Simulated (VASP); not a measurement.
# Ga2O3 (R-3c) in VASP: single point with PBE+D3(BJ)

Aim: the single point of Ga2O3 with PBE+D3(BJ).

Everything below comes from runs of VASP 6.6.1. Logs are shortened: lines on timing, memory, paths and dates and some standing lists are left out, and cuts for length are marked.

### 1 The cell of the first run

Symmetry: R-3c, No. 167, trigonal system. The conventional cell has a = 5.032 Å, b = 5.032 Å, c = 13.532 Å, α = 90.00°, β = 90.00°, γ = 120.00°. Within 2.6 Å of Ga (site symmetry 3) lie 6 O at 1.94 to 2.09 Å. O (site symmetry 2) has 4 Ga at 1.94 to 2.09 Å and 8 O at 2.64 to 2.86 Å within 2.9 Å.

### 2 Single point, PBE+D3(BJ)

Contents of INCAR:

```
ALGO = Normal
EDIFF = 1E-6
ENCUT = 600
GGA = PE
GGA_COMPAT = F
ISIF = 2
ISMEAR = 0
IVDW = 12
LASPH = T
LCHARG = T
LELF = T
LREAL = F
LVHAR = T
LWAVE = F
NBANDS = 55
NELM = 120
PREC = Accurate
SIGMA = 0.02
```

Contents of KPOINTS:

```
k-points
0
Gamma
  6 6 6
```

Contents of POSCAR:

```
Ga2O3
1.0
    2.5161843212      1.4527197119      4.5105405180
   -2.5161843212      1.4527197119      4.5105405180
    0.0000000000     -2.9054393736      4.5105405342
Ga O
4 6
Direct
    0.3559062417      0.3559062417      0.3559062417
    0.1440937583      0.1440937583      0.1440937583
    0.6440937583      0.6440937583      0.6440937583
    0.8559062417      0.8559062417      0.8559062417
    0.5531578677      0.9468421323      0.2500000000
    0.2500000000      0.5531578677      0.9468421323
    0.9468421323      0.2500000000      0.5531578677
    0.4468421323      0.0531578677      0.7500000000
    0.7500000000      0.4468421323      0.0531578677
    0.0531578677      0.7500000000      0.4468421323
```

Potentials or basis: VASP PAW PBE potentials, release 64 (Ga_d, O).

Launch:

```bash
$ cat potpaw_PBE.64/Ga_d/POTCAR potpaw_PBE.64/O/POTCAR > POTCAR
$ mpirun -np 1 vasp_std > vasp.out
```

OUTCAR:

```text
EDIFF = 1E-6
   ENCUT = 600
   GGA = PE
   ISIF = 2
   ISMEAR = 0
   IVDW = 12
   LASPH = T
   LREAL = F
   NELM = 120
   PREC = Accurate
 IVDW          = 12

 ion  position               nearest neighbor table
   1  0.356  0.356  0.356-   9 1.94   8 1.94  10 1.94   7 2.09   5 2.09   6 2.09   2 2.87
   2  0.144  0.144  0.144-  10 1.94   8 1.94   9 1.94   6 2.09   5 2.09   7 2.09   1 2.87
   3  0.644  0.644  0.644-   6 1.94   5 1.94   7 1.94  10 2.09   8 2.09   9 2.09   4 2.87
   4  0.856  0.856  0.856-   7 1.94   5 1.94   6 1.94   9 2.09   8 2.09  10 2.09   3 2.87
   5  0.553  0.947  0.250-   3 1.94   4 1.94   1 2.09   2 2.09
   6  0.250  0.553  0.947-   3 1.94   4 1.94   2 2.09   1 2.09
   7  0.947  0.250  0.553-   4 1.94   3 1.94   1 2.09   2 2.09
   8  0.447  0.053  0.750-   1 1.94   2 1.94   3 2.09   4 2.09
   9  0.750  0.447  0.053-   1 1.94   2 1.94   4 2.09   3 2.09
  10  0.053  0.750  0.447-   2 1.94   1 1.94   3 2.09   4 2.09

  LATTYP: Found a trigonal (rhomboedric) cell.
 ALAT       =     5.3653102300
 COS(alpha) =     0.5601291097

  Lattice vectors:

 A1 = (   2.5161843212,   1.4527197119,   4.5105405180)
 A2 = (  -2.5161843212,   1.4527197119,   4.5105405180)
 A3 = (   0.0000000000,  -2.9054393736,   4.5105405342)

Analysis of symmetry for initial positions (statically):
=====================================================================
 Subroutine PRICEL returns:
 Original cell was already a primitive cell.

 Routine SETGRP: Setting up the symmetry group for a
 trigonal (rhombohedral) supercell.

 Subroutine GETGRP returns: Found 12 space group operations
 (whereof  6 operations were pure point group operations)
 out of a pool of 12 trial point group operations.

The static configuration has the point symmetry S_6 .
 The point group associated with its full space group is D_3d.

Analysis of symmetry for dynamics (positions and initial velocities):
=====================================================================
 Subroutine PRICEL returns:
 Original cell was already a primitive cell.

 Routine SETGRP: Setting up the symmetry group for a
 trigonal (rhombohedral) supercell.

 Subroutine GETGRP returns: Found 12 space group operations
 (whereof  6 operations were pure point group operations)
 out of a pool of 12 trial point group operations.

The dynamic configuration has the point symmetry S_6 .
 The point group associated with its full space group is D_3d.

 Subroutine INISYM returns: Found 12 space group operations
 (whereof  6 operations are pure point group operations),
 and found     1 'primitive' translations

----------------------------------------------------------------------------------------

                                     Primitive cell

  volume of cell :      98.9246

  direct lattice vectors                    reciprocal lattice vectors
     2.516184321  1.452719712  4.510540518     0.198713582  0.114727340  0.073900973
    -2.516184321  1.452719712  4.510540518    -0.198713582  0.114727340  0.073900973
     0.000000000 -2.905439374  4.510540534     0.000000000 -0.229454680  0.073900974

  length of vectors
     5.365310230  5.365310230  5.365310230     0.241061826  0.241061826  0.241061826

  position of ions in fractional coordinates (direct lattice)
     0.355906242  0.355906242  0.355906242
     0.144093758  0.144093758  0.144093758
     0.644093758  0.644093758  0.644093758
     0.855906242  0.855906242  0.855906242
     0.553157868  0.946842132  0.250000000
     0.250000000  0.553157868  0.946842132
     0.946842132  0.250000000  0.553157868
     0.446842132  0.053157868  0.750000000
     0.750000000  0.446842132  0.053157868
     0.053157868  0.750000000  0.446842132

  ion indices of the primitive-cell ions
   primitive index   ion index
                 1           1
                 2           2
                 3           3
                 4           4
                 5           5
                 6           6
                 7           7
                 8           8
                 9           9
                10          10

----------------------------------------------------------------------------------------

 KPOINTS: k-points

Automatic generation of k-mesh.
 Grid dimensions read from file:
 generate k-points for:    6    6    6

 Generating k-lattice:

  Cartesian coordinates                     Fractional coordinates (reciprocal lattice)
     0.033118930  0.019121223  0.012316829     0.166666667  0.000000000  0.000000000
    -0.033118930  0.019121223  0.012316829     0.000000000  0.166666667  0.000000000
     0.000000000 -0.038242447  0.012316829     0.000000000  0.000000000  0.166666667

  Length of vectors
     0.040176971  0.040176971  0.040176971

  Shift w.r.t. Gamma in fractional coordinates (k-lattice)
     0.000000000  0.000000000  0.000000000

 Subroutine IBZKPT returns following result:
 ===========================================

 Found     32 irreducible k-points:

 Following reciprocal coordinates:
            Coordinates               Weight
  0.000000  0.000000  0.000000      1.000000
  0.166667 -0.000000 -0.000000      6.000000
  0.333333 -0.000000  0.000000      6.000000
  0.500000 -0.000000  0.000000      3.000000
  0.166667  0.166667 -0.000000      6.000000
  0.333333  0.166667  0.000000     12.000000
[... 16 lines left out ...]
  0.500000  0.500000  0.166667      6.000000
 -0.333333  0.500000  0.166667     12.000000
 [... further k-points ...]
   k-points           NKPTS =     32   k-points in BZ     NKDIM =     32   number of bands    NBANDS=     55
   number of dos      NEDOS =    301   number of ions     NIONS =     10
   total plane-waves  NPLWV = 110592
   dimension x,y,z NGX =    48 NGY =   48 NGZ =   48
   dimension x,y,z NGXF=    96 NGYF=   96 NGZF=   96
   ions per type =               4   6
   NGX,Y,Z   is equivalent  to a cutoff of  14.87, 14.87, 14.87 a.u.
   NGXF,Y,Z  is equivalent  to a cutoff of  29.75, 29.75, 29.75 a.u.
 SYSTEM =  unknown system
   PREC   = accura    normal or accurate (medium, high low for compatibility)
   ISTART =      0    job   : 0-new  1-cont  2-samecut
   ICHARG =      2    charge: 1-file 2-atom 10-const
   ISPIN  =      1    spin polarized calculation?
   LNONCOLLINEAR =      F non collinear calculations
   LSORBIT =      F    spin-orbit coupling
   LASPH  =      T    aspherical Exc in radial PAW
   ENCUT  =  600.0 eV  44.10 Ry    6.64 a.u.  10.72 10.72 10.72*2*pi/ulx,y,z
   NELM   =    120;   NELMIN=  2; NELMDL= -5     # of ELM steps
   EDIFF  = 0.1E-05   stopping-criterion for ELM
   LREAL  =      F    real-space projection
   EDIFFG = 0.1E-04   stopping-criterion for IOM
   NSW    =      0    number of steps for IOM
   IBRION =     -1    ionic relax: 0-MD 1-quasi-New 2-CG
   NFREE  =      0    steps in history (QN), initial steepest desc. (CG)
   ISIF   =      2    stress and relaxation
   ISYM   =      2    0-nonsym 1-usesym 2-fastsym
   POTIM  = 0.5000    time-step for ionic-motion
   TEBEG  =    0.0;   TEEND  =   0.0 temperature during run
   PSTRESS=    0.0 pullay stress
   NELECT =      88.0000    total number of electrons
   NUPDOWN=      -1.0000    fix difference up-down
   EMIN   =  10.00;   EMAX   =-10.00  energy-range for DOS
   EFERMI =   0.00;   METHOD = LEGACY
   ISMEAR =     0;   SIGMA  =   0.02  broadening in eV -4-tet -1-fermi 0-gaus
   EFERMI_NEDOS =   21; number of points for ismear=-14 and -15
   IALGO  =     38    algorithm
   IMIX   =      4    mixing-type and parameters
     AMIX     =   0.40;   BMIX     =  1.00
     AMIX_MAG =   1.60;   BMIX_MAG =  1.00
  volume/ion in A,a.u.               =       9.89        66.76
  Fermi-wavevector in a.u.,A,eV,Ry     =   1.574470  2.975317 33.728235  2.478955
  Thomas-Fermi vector in A             =   2.675599
   LORBIT       =      0    0 simple, 1 ext, 2 COOP (PROOUT), +10 PAW based schemes
   GGA     = PE    functional components
   LHFCALC =     F    Hartree Fock is set to
   AEXX    =    0.0000 exact exchange contribution
   IVDW    =    12    specifies the selected vdW correction
   LEPSILON=     F    determine dielectric tensor
   LRPA    =     F    only Hartree local field effects (RPA)
 non-spin polarized calculation
 Gauss-broadening in eV      SIGMA  =   0.02
  energy-cutoff  :      600.00
  volume of cell :       98.92
 maximum number of plane-waves:      3316
 NGX is ok and might be reduce to    48
   NGX = 21   NGY = 21   NGZ = 21

 number of electron      87.9999995 magnetization

 Free energy of the ion-electron system (eV)
  ---------------------------------------------------
  ext. energy  EPLUGINS =         0.00000000
  ---------------------------------------------------
  free energy    TOTEN  =       -59.37876600 eV

  energy without entropy =      -59.37876600  energy(sigma->0) =      -59.37876600

 E-fermi :   4.4259     XC(G=0): -12.0567

 val. band max:        4.2801176610   @ k =  -0.1667   0.1667   0.0000
 cond. band min:       6.8448894657   @ k =   0.0000   0.0000   0.0000
 fundamental gap:      2.5647718047
 Fermi energy:         4.4258646245

 k-point     1 :       0.0000    0.0000    0.0000
  band No.  band energies     occupation
      1     -14.5317      2.00000
      2     -12.6117      2.00000
      3     -12.6117      2.00000
      4     -12.5832      2.00000
      5     -12.5689      2.00000
      6     -12.5689      2.00000
[... 47 lines left out ...]
     54      15.2942      0.00000
     55      16.4093      0.00000

 k-point     2 :       0.1667   -0.0000   -0.0000
  band No.  band energies     occupation
      1     -14.4105      2.00000
      2     -12.7389      2.00000
      3     -12.6240      2.00000
      4     -12.6198      2.00000
      5     -12.5775      2.00000
      6     -12.5542      2.00000
[... 47 lines left out ...]
     54      15.8896      0.00000
     55      16.2288      0.00000
[... 1216 lines left out ...]
     54      16.3248      0.00000
     55      16.4192      0.00000

 k-point    24 :      -0.3333    0.5000    0.1667
  band No.  band energies     occupation
      1     -13.5377      2.00000
      2     -13.2383      2.00000
      3     -12.9466      2.00000
      4     -12.8259      2.00000
      5     -12.6053      2.00000
      6     -12.5638      2.00000
[... 47 lines left out ...]
     54      16.1573      0.00000
     55      16.4549      0.00000

 [... further k-points ...]

------------------------ aborting loop because EDIFF is reached ----------------------------------------

 Edisp (eV)   -2.11009

 E8    (eV) :    -0.8255

  FORCE on cell =-STRESS in cart. coord.  units (eV):
  Direction    XX          YY          ZZ          XY          YZ          ZX
  --------------------------------------------------------------------------------------
  -------------------------------------------------------------------------------------
  Total       0.45918     0.45918     0.38617     0.00000    -0.00000     0.00000
  in kB       7.43687     7.43687     6.25432     0.00000    -0.00000     0.00000
  external pressure =        7.04 kB  Pullay stress =        0.00 kB

 VOLUME and BASIS-vectors are now :
 -----------------------------------------------------------------------------
  energy-cutoff  :      600.00
  volume of cell :       98.92
      direct lattice vectors                 reciprocal lattice vectors
     2.516184321  1.452719712  4.510540518     0.198713582  0.114727340  0.073900973
    -2.516184321  1.452719712  4.510540518    -0.198713582  0.114727340  0.073900973
     0.000000000 -2.905439374  4.510540534     0.000000000 -0.229454680  0.073900974

 POSITION                                       TOTAL-FORCE (eV/Angst)
 -----------------------------------------------------------------------------------
      0.00000      0.00000      4.81599         0.000000      0.000000      0.014461
      0.00000      0.00000      1.94982         0.000000     -0.000000     -0.014461
      0.00000      0.00000      8.71563         0.000000     -0.000000     -0.014461
      0.00000      0.00000     11.58180         0.000000      0.000000      0.014461
     -0.99058      1.45272      7.89345         0.003206      0.000000      0.000000
     -0.76280     -1.58423      7.89345        -0.001603      0.002777     -0.000000
      1.75338      0.13151      7.89345        -0.001603     -0.002777      0.000000
      0.99058     -1.45272      5.63818        -0.003206      0.000000      0.000000
      0.76280      1.58423      5.63818         0.001603     -0.002777      0.000000
     -1.75338     -0.13151      5.63818         0.001603      0.002777     -0.000000
 -----------------------------------------------------------------------------------
    total drift:                                0.000000      0.000000     -0.000000

  FREE ENERGIE OF THE ION-ELECTRON SYSTEM (eV)
  ---------------------------------------------------
  free  energy   TOTEN  =       -61.4888538332 eV

  energy  without entropy=      -61.4888538332  energy(sigma->0) =      -61.48885383
```

It took 6.4 min on 1 thread of AMD EPYC 7R43 (Zen 3), shared host; peak memory 0.35 GiB.

Results:

* Free energy: -61.4889 eV
* Pressure: 0.7 GPa
* Largest force: 0.014 eV/Å
* Band gap on the k mesh: 2.56 eV (least direct gap 2.81 eV)
* Dispersion energy per atom: -0.211 eV

Forces in eV/Å, atoms in the order of the input:
```
Ga   0.000  0.000  0.014
Ga   0.000  0.000 -0.014
Ga   0.000  0.000 -0.014
Ga   0.000  0.000  0.014
O    0.003  0.000  0.000
O   -0.002  0.003  0.000
O   -0.002 -0.003  0.000
O   -0.003  0.000  0.000
O    0.002 -0.003  0.000
O    0.002  0.003  0.000
```

Levels at points of the mesh, in eV from the valence-band top:
```tsv
k point	band 42	band 43	band 44	band 45	band 46	band 47
(0.00, 0.00, 0.00)	-0.31	-0.24	-0.24	2.56	6.46	6.66
(0.50, 0.00, 0.00)	-0.95	-0.15	-0.15	6.18	6.18	6.52
(0.50, 0.50, 0.00)	-0.69	-0.25	-0.15	6.30	6.51	7.38
(0.50, 0.50, 0.50)	-0.30	-0.30	-0.30	5.64	5.64	7.64
```

A k mesh can miss the band edges.
